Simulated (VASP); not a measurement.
# GaAs (F-43m) in VASP: a series of runs

GaAs is run at these levels: r2SCAN; tasks: single point.

Program: VASP 6.6.1. These are calculated values, not measurements. Logs are shortened: lines on timing, memory, paths and dates and some standing lists are left out, and cuts for length are marked.

**1. The cell of the first run**

The structure is cubic, space group F-43m (No. 216). The conventional cell has a = 5.665 Å, b = 5.665 Å, c = 5.665 Å, α = 90.00°, β = 90.00°, γ = 90.00°. Ga (site symmetry -43m) has 4 As at 2.45 Å within 3.2 Å. Within 3.2 Å of As (site symmetry -43m) lie 4 Ga at 2.45 Å.

**2. Single point, r2SCAN**

POSCAR reads:

```
GaAs
1.0
    0.0000000000      2.8326717735      2.8326717735
    2.8326717735      0.0000000000      2.8326717735
    2.8326717735      2.8326717735      0.0000000000
Ga As
1 1
Direct
    0.0000000000      0.0000000000      0.0000000000
    0.2500000000      0.2500000000      0.2500000000
```

INCAR.step1 reads:

```
SYSTEM = GaAs
PREC     = Accurate       ! precision mode
ENCUT    = 550            ! plane-wave cutoff, eV
ISMEAR   = 0              ! smearing method
SIGMA    = 0.02           ! smearing width, eV
LREAL    = .FALSE.        ! projectors in reciprocal space
LASPH    = .TRUE.         ! aspherical terms in the spheres
NELM     = 120            ! most SCF steps
NBANDS   = 16             ! bands
GGA      = PE             ! functional
ALGO     = Normal         ! electronic algorithm
EDIFF    = 1E-5           ! SCF threshold, eV
LWAVE    = .TRUE.         ! write WAVECAR
LCHARG   = .FALSE.        ! write CHGCAR
GGA_COMPAT= .FALSE.
```

INCAR.step2 reads:

```
SYSTEM = GaAs
PREC     = Accurate       ! precision mode
ENCUT    = 550            ! plane-wave cutoff, eV
EDIFF    = 1E-6           ! SCF threshold, eV
ISMEAR   = 0              ! smearing method
SIGMA    = 0.02           ! smearing width, eV
LREAL    = .FALSE.        ! projectors in reciprocal space
LASPH    = .TRUE.         ! aspherical terms in the spheres
NELM     = 120            ! most SCF steps
ALGO     = Normal         ! electronic algorithm
ISIF     = 2              ! what is computed and relaxed
LWAVE    = .FALSE.        ! write WAVECAR
LCHARG   = .FALSE.        ! write CHGCAR
METAGGA  = R2SCAN         ! meta-GGA
LMIXTAU  = .TRUE.       
NBANDS   = 16             ! bands
ISTART   = 1            
GGA_COMPAT= .FALSE.
```

KPOINTS reads:

```
regular mesh
0
G
  8 8 8
  0 0 0
```

Potentials or basis: VASP PAW PBE potentials, release 64 (Ga_d, As).

On the command line:

```sh
$ cat potpaw_PBE.64/Ga_d/POTCAR potpaw_PBE.64/As/POTCAR > POTCAR
$ cp INCAR.step1 INCAR
$ mpirun -np 1 vasp_std > vasp.out
$ cp INCAR.step2 INCAR
$ mpirun -np 1 vasp_std > vasp.out
```

OUTCAR:

```text
SYSTEM = GaAs
   PREC = Accurate
   ENCUT = 550
   EDIFF = 1E-6
   ISMEAR = 0
   LREAL = .FALSE.
   LASPH = .TRUE.
   NELM = 120
   ISIF = 2
   METAGGA = R2SCAN
   ISTART = 1

 ion  position               nearest neighbor table
   1  0.000  0.000  0.000-   2 2.45   2 2.45   2 2.45   2 2.45
   2  0.250  0.250  0.250-   1 2.45   1 2.45   1 2.45   1 2.45

  LATTYP: Found a face centered cubic cell.
 ALAT       =     5.6653435470

  Lattice vectors:

 A1 = (   0.0000000000,   2.8326717735,   2.8326717735)
 A2 = (   2.8326717735,   0.0000000000,   2.8326717735)
 A3 = (   2.8326717735,   2.8326717735,   0.0000000000)

Analysis of symmetry for initial positions (statically):
=====================================================================
 Subroutine PRICEL returns:
 Original cell was already a primitive cell.

 Routine SETGRP: Setting up the symmetry group for a
 face centered cubic supercell.

 Subroutine GETGRP returns: Found 24 space group operations
 (whereof 24 operations were pure point group operations)
 out of a pool of 48 trial point group operations.

The static configuration has the point symmetry T_d .

Analysis of symmetry for dynamics (positions and initial velocities):
=====================================================================
 Subroutine PRICEL returns:
 Original cell was already a primitive cell.

 Routine SETGRP: Setting up the symmetry group for a
 face centered cubic supercell.

 Subroutine GETGRP returns: Found 24 space group operations
 (whereof 24 operations were pure point group operations)
 out of a pool of 48 trial point group operations.

The dynamic configuration has the point symmetry T_d .

 Subroutine INISYM returns: Found 24 space group operations
 (whereof 24 operations are pure point group operations),
 and found     1 'primitive' translations

----------------------------------------------------------------------------------------

                                     Primitive cell

  volume of cell :      45.4589

  direct lattice vectors                    reciprocal lattice vectors
     0.000000000  2.832671773  2.832671773    -0.176511802  0.176511802  0.176511802
     2.832671773  0.000000000  2.832671773     0.176511802 -0.176511802  0.176511802
     2.832671773  2.832671773  0.000000000     0.176511802  0.176511802 -0.176511802

  length of vectors
     4.006002840  4.006002840  4.006002840     0.305727410  0.305727410  0.305727410

  position of ions in fractional coordinates (direct lattice)
     0.000000000  0.000000000  0.000000000
     0.250000000  0.250000000  0.250000000

  ion indices of the primitive-cell ions
   primitive index   ion index
                 1           1
                 2           2

----------------------------------------------------------------------------------------

 KPOINTS: regular mesh

Automatic generation of k-mesh.
 Grid dimensions read from file:
 generate k-points for:    8    8    8

 Generating k-lattice:

  Cartesian coordinates                     Fractional coordinates (reciprocal lattice)
    -0.022063975  0.022063975  0.022063975     0.125000000  0.000000000  0.000000000
     0.022063975 -0.022063975  0.022063975     0.000000000  0.125000000  0.000000000
     0.022063975  0.022063975 -0.022063975     0.000000000  0.000000000  0.125000000

  Length of vectors
     0.038215926  0.038215926  0.038215926

  Shift w.r.t. Gamma in fractional coordinates (k-lattice)
     0.000000000  0.000000000  0.000000000

 Subroutine IBZKPT returns following result:
 ===========================================

 Found     29 irreducible k-points:

 Following reciprocal coordinates:
            Coordinates               Weight
  0.000000  0.000000  0.000000      1.000000
  0.125000  0.000000  0.000000      8.000000
  0.250000  0.000000  0.000000      8.000000
  0.375000  0.000000  0.000000      8.000000
  0.500000  0.000000  0.000000      4.000000
  0.125000  0.125000  0.000000      6.000000
[... 16 lines left out ...]
  0.500000  0.250000  0.125000     48.000000
 -0.375000  0.250000  0.125000     24.000000
 [... further k-points ...]
   k-points           NKPTS =     29   k-points in BZ     NKDIM =     29   number of bands    NBANDS=     16
   number of dos      NEDOS =    301   number of ions     NIONS =      2
   total plane-waves  NPLWV =  32768
   dimension x,y,z NGX =    32 NGY =   32 NGZ =   32
   dimension x,y,z NGXF=    64 NGYF=   64 NGZF=   64
   ions per type =               1   1
   NGX,Y,Z   is equivalent  to a cutoff of  13.28, 13.28, 13.28 a.u.
   NGXF,Y,Z  is equivalent  to a cutoff of  26.56, 26.56, 26.56 a.u.
 SYSTEM =  GaAs
   PREC   = accura    normal or accurate (medium, high low for compatibility)
   ISTART =      1    job   : 0-new  1-cont  2-samecut
   ICHARG =      0    charge: 1-file 2-atom 10-const
   ISPIN  =      1    spin polarized calculation?
   LNONCOLLINEAR =      F non collinear calculations
   LSORBIT =      F    spin-orbit coupling
   LASPH  =      T    aspherical Exc in radial PAW
   ENCUT  =  550.0 eV  40.42 Ry    6.36 a.u.   7.66  7.66  7.66*2*pi/ulx,y,z
   NELM   =    120;   NELMIN=  2; NELMDL=  0     # of ELM steps
   EDIFF  = 0.1E-05   stopping-criterion for ELM
   LREAL  =      F    real-space projection
   EDIFFG = 0.1E-04   stopping-criterion for IOM
   NSW    =      0    number of steps for IOM
   IBRION =     -1    ionic relax: 0-MD 1-quasi-New 2-CG
   NFREE  =      0    steps in history (QN), initial steepest desc. (CG)
   ISIF   =      2    stress and relaxation
   ISYM   =      2    0-nonsym 1-usesym 2-fastsym
   POTIM  = 0.5000    time-step for ionic-motion
   TEBEG  =    0.0;   TEEND  =   0.0 temperature during run
   PSTRESS=    0.0 pullay stress
   NELECT =      18.0000    total number of electrons
   NUPDOWN=      -1.0000    fix difference up-down
   EMIN   =  10.00;   EMAX   =-10.00  energy-range for DOS
   EFERMI =   0.00;   METHOD = LEGACY
   ISMEAR =     0;   SIGMA  =   0.02  broadening in eV -4-tet -1-fermi 0-gaus
   EFERMI_NEDOS =   21; number of points for ismear=-14 and -15
   IALGO  =     38    algorithm
   IMIX   =      4    mixing-type and parameters
     AMIX     =   0.40;   BMIX     =  1.00
     AMIX_MAG =   1.60;   BMIX_MAG =  1.00
  volume/ion in A,a.u.               =      22.73       153.39
  Fermi-wavevector in a.u.,A,eV,Ry     =   1.202152  2.271738 19.662726  1.445170
  Thomas-Fermi vector in A             =   2.337941
   LORBIT       =      0    0 simple, 1 ext, 2 COOP (PROOUT), +10 PAW based schemes
   METAGGA = R2SCAN    functional components
   LHFCALC =     F    Hartree Fock is set to
   AEXX    =    0.0000 exact exchange contribution
   IVDW    =     0    specifies the selected vdW correction
   LEPSILON=     F    determine dielectric tensor
   LRPA    =     F    only Hartree local field effects (RPA)
 non-spin polarized calculation
 Gauss-broadening in eV      SIGMA  =   0.02
  energy-cutoff  :      550.00
  volume of cell :       45.46
 maximum number of plane-waves:      1363
   NGX = 15   NGY = 15   NGZ = 15

 number of electron      18.0000010 magnetization

 Free energy of the ion-electron system (eV)
  ---------------------------------------------------
  ext. energy  EPLUGINS =         0.00000000
  ---------------------------------------------------
  free energy    TOTEN  =       -27.05317519 eV

  energy without entropy =      -27.05317519  energy(sigma->0) =      -27.05317519

 E-fermi :   3.7223     XC(G=0): -10.2256

 val. band max:        3.6212753554   @ k =   0.0000   0.0000   0.0000
 cond. band min:       4.5679042423   @ k =   0.0000   0.0000   0.0000
 fundamental gap:      0.9466288869
 Fermi energy:         3.7222864008

 k-point     1 :       0.0000    0.0000    0.0000
  band No.  band energies     occupation
      1     -11.6045      2.00000
      2     -11.6045      2.00000
      3     -11.6045      2.00000
      4     -11.5163      2.00000
      5     -11.5163      2.00000
      6      -9.5435      2.00000
[... 8 lines left out ...]
     15      14.2376      0.00000
     16      14.2376      0.00000

 k-point     2 :       0.1250    0.0000    0.0000
  band No.  band energies     occupation
      1     -11.6194      2.00000
      2     -11.6007      2.00000
      3     -11.6007      2.00000
      4     -11.5164      2.00000
      5     -11.5164      2.00000
      6      -9.3527      2.00000
[... 8 lines left out ...]
     15      13.4036      0.00000
     16      13.4036      0.00000

 k-point     3 :       0.2500    0.0000    0.0000
  band No.  band energies     occupation
      1     -11.6515      2.00000
      2     -11.5925      2.00000
      3     -11.5925      2.00000
      4     -11.5159      2.00000
      5     -11.5159      2.00000
      6      -8.8216      2.00000
[... 8 lines left out ...]
     15      13.1665      0.00000
     16      13.2095      0.00000

 k-point     4 :       0.3750    0.0000    0.0000
  band No.  band energies     occupation
      1     -11.6797      2.00000
      2     -11.5858      2.00000
      3     -11.5858      2.00000
      4     -11.5139      2.00000
      5     -11.5139      2.00000
      6      -8.1133      2.00000
[... 8 lines left out ...]
     15      14.3853      0.00000
     16      14.3853      0.00000
[... 324 lines left out ...]
 k-point    22 :       0.3750    0.2500    0.1250
  band No.  band energies     occupation
      1     -11.6755      2.00000
      2     -11.5827      2.00000
      3     -11.5798      2.00000
      4     -11.5244      2.00000
      5     -11.5109      2.00000
      6      -8.3750      2.00000
[... 8 lines left out ...]
     15      15.1783      0.00000
     16      15.7137      0.00000

 k-point    23 :       0.5000    0.2500    0.1250
  band No.  band energies     occupation
      1     -11.6933      2.00000
      2     -11.5784      2.00000
      3     -11.5727      2.00000
      4     -11.5232      2.00000
      5     -11.5113      2.00000
      6      -7.7205      2.00000
[... 8 lines left out ...]
     15      15.0899      0.00000
     16      16.5904      0.00000

 k-point    24 :      -0.3750    0.2500    0.1250
  band No.  band energies     occupation
      1     -11.6999      2.00000
      2     -11.5773      2.00000
      3     -11.5700      2.00000
      4     -11.5208      2.00000
      5     -11.5126      2.00000
      6      -7.3564      2.00000
[... 8 lines left out ...]
     15      15.9014      0.00000
     16      16.4718      0.00000

 [... further k-points ...]

------------------------ aborting loop because EDIFF is reached ----------------------------------------

  FORCE on cell =-STRESS in cart. coord.  units (eV):
  Direction    XX          YY          ZZ          XY          YZ          ZX
  --------------------------------------------------------------------------------------
  -------------------------------------------------------------------------------------
  Total        0.0440009      0.0440009      0.0440009      0.0000000      0.0000000     -0.0000000
  in kB        1.5507912      1.5507912      1.5507912      0.0000000      0.0000000     -0.0000000
  external PRESSURE =       1.5507912 kB  Pullay stress =       0.0000000 kB

 VOLUME and BASIS-vectors are now :
 -----------------------------------------------------------------------------
  energy-cutoff  :      550.00
  volume of cell :       45.46
      direct lattice vectors                 reciprocal lattice vectors
     0.000000000  2.832671773  2.832671773    -0.176511802  0.176511802  0.176511802
     2.832671773  0.000000000  2.832671773     0.176511802 -0.176511802  0.176511802
     2.832671773  2.832671773  0.000000000     0.176511802  0.176511802 -0.176511802

 POSITION                                       TOTAL-FORCE (eV/Angst)
 -----------------------------------------------------------------------------------
      0.00000      0.00000      0.00000         0.000000      0.000000     -0.000000
      1.41634      1.41634      1.41634        -0.000000     -0.000000      0.000000
 -----------------------------------------------------------------------------------
    total drift:                               -0.000000     -0.000000     -0.000000

  FREE ENERGIE OF THE ION-ELECTRON SYSTEM (eV)
  ---------------------------------------------------
  free  energy   TOTEN  =       -27.0531751907 eV

  energy  without entropy=      -27.0531751907  energy(sigma->0) =      -27.05317519
```

Wall time 88 s (1 thread of Intel Xeon 8481C, shared host); peak memory 0.19 GiB.

Results:

```
Free energy            : -27.0532 eV
Pressure               : 0.2 GPa
Band gap on the k mesh : 0.95 eV
```

Caveat: the PAW data sets were made with another functional, which shifts forces and pressure a little. A k mesh can miss the band edges.

**3. Single point, r2SCAN**

This run uses another cell than the first one, of 22.79 Å³/atom.

POSCAR reads:

```
GaAs
1.0
    0.0000000000      2.8350000000      2.8350000000
    2.8350000000      0.0000000000      2.8350000000
    2.8350000000      2.8350000000      0.0000000000
Ga As
1 1
Direct
    0.0000000000      0.0000000000      0.0000000000
    0.2500000000      0.2500000000      0.2500000000
```

INCAR.step1 reads:

```
SYSTEM = GaAs
PREC = Accurate
ENCUT = 550
ISMEAR = 0
SIGMA = 0.1
LREAL = .FALSE.
LASPH = .TRUE.
NELM = 120
NBANDS = 16
GGA = PE
ALGO = Normal
EDIFF = 1E-5
LWAVE = .TRUE.
LCHARG = .FALSE.
GGA_COMPAT = .FALSE.
```

INCAR.step2 reads:

```
SYSTEM = GaAs
PREC = Accurate
ENCUT = 550
EDIFF = 1E-6
ISMEAR = 0
SIGMA = 0.1
LREAL = .FALSE.
LASPH = .TRUE.
NELM = 120
ALGO = Normal
ISIF = 2
LWAVE = .FALSE.
LCHARG = .FALSE.
METAGGA = R2SCAN
LMIXTAU = .TRUE.
NBANDS = 16
ISTART = 1
GGA_COMPAT = .FALSE.
```

KPOINTS reads:

```
Automatic mesh
0
G
  6 6 6
  0 0 0
```

Potentials or basis: VASP PAW PBE potentials, release 64 (Ga_d, As).

On the command line:

```sh
$ cat potpaw_PBE.64/Ga_d/POTCAR potpaw_PBE.64/As/POTCAR > POTCAR
$ cp INCAR.step1 INCAR
$ mpirun -np 1 vasp_std > vasp.out
$ cp INCAR.step2 INCAR
$ mpirun -np 1 vasp_std > vasp.out
```

Run time: 69 s. Hardware: 1 thread of Intel Xeon (Emerald Rapids), shared host; peak memory 0.18 GiB.

It converged, with:

- Free energy: -27.0361 eV
- Pressure: 0.0 GPa
- Band gap on the k mesh: 0.93 eV

Levels at points of the mesh, in eV from the valence-band top:
```tsv
k point	band 7	band 8	band 9	band 10	band 11	band 12
(0.00, 0.00, 0.00)	0.00	0.00	0.00	0.93	4.04	4.04
(0.50, 0.00, 0.00)	-6.77	-1.17	-1.17	1.33	4.98	4.98
(0.50, 0.50, 0.00)	-6.96	-2.75	-2.75	1.77	1.95	10.79
```

Caveat: the PAW data sets were made with another functional, which shifts forces and pressure a little.
